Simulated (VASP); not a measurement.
A run of VASP 6.6.1:

INCAR

```
PREC = Accurate
ENCUT = 520
EDIFF = 1E-6
ISMEAR = -1
SIGMA = 0.01
LREAL = Auto
LASPH = T
NELM = 200
ALGO = Normal
ISIF = 2
LWAVE = F
LCHARG = F
ISPIN = 2
MAGMOM = 0 0.12 0 0 0 0 0 0 0 0 0 0 0 0 0.01 0 0.01 0.03 0 0.02 0 0.02 0 0 0 0.01 0.01 0 0.01 0 0.1 0 0 0 0.06
LORBIT = 11
NUPDOWN = 1.0
LMAXMIX = 6
GGA = PE
NBANDS = 100
GGA_COMPAT = F
```

KPOINTS

```
Automatic mesh
0
Gamma
  1 1 1
```

Contents of POSCAR:

```
LaB17N17
1.0
    7.4650312800      0.0000000000      0.0000000000
   -3.7325156400      6.4649067300      0.0000000000
    0.0000000000      0.0000000000      6.4954828800
B N La
17 17 1
Direct
    0.0052227075      0.1800629226      0.2461231951
    0.3544329818      0.1680186653      0.7816512019
    0.0047374608      0.5123357750      0.2277027016
    0.3547445922      0.5048960699      0.7947817114
    0.0058248857      0.8477853168      0.2308450392
    0.3601538575      0.8395310600      0.8017488609
    0.3381014410      0.1793543277      0.2414291638
    0.6868662527      0.1700089492      0.7810564809
    0.3379142503      0.5129630076      0.2429874775
    0.3383535378      0.8461490983      0.2655071273
    0.6858638853      0.8338098638      0.7985717299
    0.6717861500      0.1797518585      0.2293740169
    1.0217184790      0.1702306075      0.7483759237
    0.6690297303      0.5136007585      0.1558285995
    1.0250799400      0.5190289884      0.7731568373
    0.6720704842      0.8474518239      0.2364429294
    1.0255878211      0.8243676549      0.7798562622
    0.2430999938      0.2812660841      0.7588082504
    0.1160347537      0.0688345584      0.2515518908
    0.2424613016      0.6179484356      0.7912400194
    0.1155428820      0.4016664290      0.2493318865
    0.2419087905      0.9433218846      0.7923099937
    0.1148240705      0.7345550676      0.2539487873
    0.4505568253      0.0701148553      0.2578045437
    0.5712026583      0.6181334344      0.8230713711
    0.4500620891      0.4022090509      0.2131555152
    0.5814492791      0.9498058141      0.8029764833
    0.4506383098      0.7344826768      0.2631350173
    0.9098676680      0.2896241320      0.7533155102
    0.7833960095      0.0696687545      0.2480511503
    0.5708731877      0.2689519080      0.7848255617
    0.7825505851      0.4022730889      0.1876822744
    0.9079273280      0.9359912297      0.7556893137
    0.7832825704      0.7366980219      0.1974966332
    0.6977755630      0.5226677106      0.5540245531
```

Potentials or basis: VASP PAW PBE potentials, release 64 (B, N, La).

Launch:

```bash
$ cat potpaw_PBE.64/B/POTCAR potpaw_PBE.64/N/POTCAR potpaw_PBE.64/La/POTCAR > POTCAR
$ mpirun -np 1 vasp_gam > vasp.out
```

Hardware: 1 thread of Intel Xeon 8481C, on a shared host.

Problem. Estimate the wall time of this run.

Solution. It took 4.1 min on 1 thread of Intel Xeon 8481C, with other jobs on the host, peak memory 0.5 GiB. Counts: scf iterations 17, k points 1.
